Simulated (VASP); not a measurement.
Input of a VASP 6.6.1 run:

File INCAR:

```
ALGO = Normal
EDIFF = 1E-6
ENCUT = 500
GGA = PE
GGA_COMPAT = F
ISIF = 2
ISMEAR = 0
LASPH = T
LCHARG = T
LELF = T
LREAL = F
LVHAR = T
LWAVE = F
NBANDS = 11
NELM = 120
PREC = Accurate
SIGMA = 0.01
```

Contents of KPOINTS:

```
k-points
0
Gamma
  5 5 5
```

File POSCAR:

```
BP
1.0
    0.0000000000      2.2690000000      2.2690000000
    2.2690000000      0.0000000000      2.2690000000
    2.2690000000      2.2690000000      0.0000000000
B P
1 1
Direct
    0.0070462467      0.0170254037     -0.0264363856
    0.2475408292      0.2440580465      0.2592264511
```

Potentials or basis: VASP PAW PBE potentials, release 64 (B, P).

Launch:

```console
$ cat potpaw_PBE.64/B/POTCAR potpaw_PBE.64/P/POTCAR > POTCAR
$ mpirun -np 1 vasp_std > vasp.out
```

Task: What does it give for the largest force?

Result: 2.140 eV/Å.

Task: Estimate the band gap on the k mesh.

Result: 0.52 eV, indirect (least direct gap 2.31 eV).

Forces on the atoms (eV/Å):
```
B    0.810  1.272 -1.519
P   -0.810 -1.272  1.519
```

Caveat: the k points lie up to 0.48 Å⁻¹ apart; forces of over 1 eV/Å act on the atoms, so gaps and moduli don't describe the material at rest. A k mesh can miss the band edges.

The PBE single point behind this (2 atoms in its input) took 8.6 s of wall time on one MPI rank of Intel Xeon 6975P-C (Granite Rapids). The host was shared, so the time is rough.
